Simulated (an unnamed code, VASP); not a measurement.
# One calculation of CS2, two programs

```
CELL_PARAMETERS angstrom
3.64579 -2.99431 0.00000
3.64579 2.99431 0.00000
0.00000 0.00000 9.85126
ATOMIC_POSITIONS crystal
S 0.18152 0.81848 0.88687
S 0.31848 0.68152 0.38687
S 0.68152 0.31848 0.61313
S 0.81848 0.18152 0.11313
C 0.50000 0.50000 0.50000
C 0.00000 0.00000 0.00000
```

Alike in both runs: functional LDA; k mesh 6 × 6 × 4; no spin polarisation.

|  | VASP | unnamed code |
| --- | --- | --- |
| version | VASP 6.6.1 | unnamed code |
| potentials or method | VASP PAW LDA potentials, release 64 (S, C_h) | unnamed-code PAW |
| plane-wave cutoff (eV) | 1300 | 420 |
| occupations | gaussian, width 0.01 eV | fixed |
| valence electrons in the cell | 32 | 32 |
| task | single point | band structure |

|  | VASP | unnamed code | unnamed code less VASP |
| --- | --- | --- | --- |
| gap on the k mesh at the Fermi level (eV) | 3.34 | 3.32 | -0.016 |
| least direct gap on the mesh (eV) | 3.34 | 3.32 | -0.016 |
| pressure (GPa) | -1.6 | -1.1 | +0.46 |
| traceless stress, the component that is largest in VASP (GPa) | 0.80 | 0.36 | -0.445 |
| rms of the force components (eV/Å) | 0.240 | 0.104 | -0.1353 |

LDA's correlation is that of Perdew and Zunger in VASP and of Perdew and Wang (1992) in the unnamed code. Atom by atom the forces differ by 0.135 eV/Å (rms over components).

Time and hardware:

|  | VASP | unnamed code |
| --- | --- | --- |
| wall time | not given | 3.8 s |
| run on | 1 core | 2 threads |
| processor | Intel Xeon Platinum 8488C (Sapphire Rapids) | AMD EPYC 7R13 (Zen 3) |
| launch command | `mpirun -np 1 vasp_std > vasp.out` | `dft run input.yaml --threads 2 --pin off --max-ram 29491MiB --backend cpu --events-out ev --progress --plain --runs-dir out` |

Each run was timed once on a host shared with other jobs, which can slow it. A time includes anything else that the run computed. The unnamed code was a development build. These times show the scale of the cost.
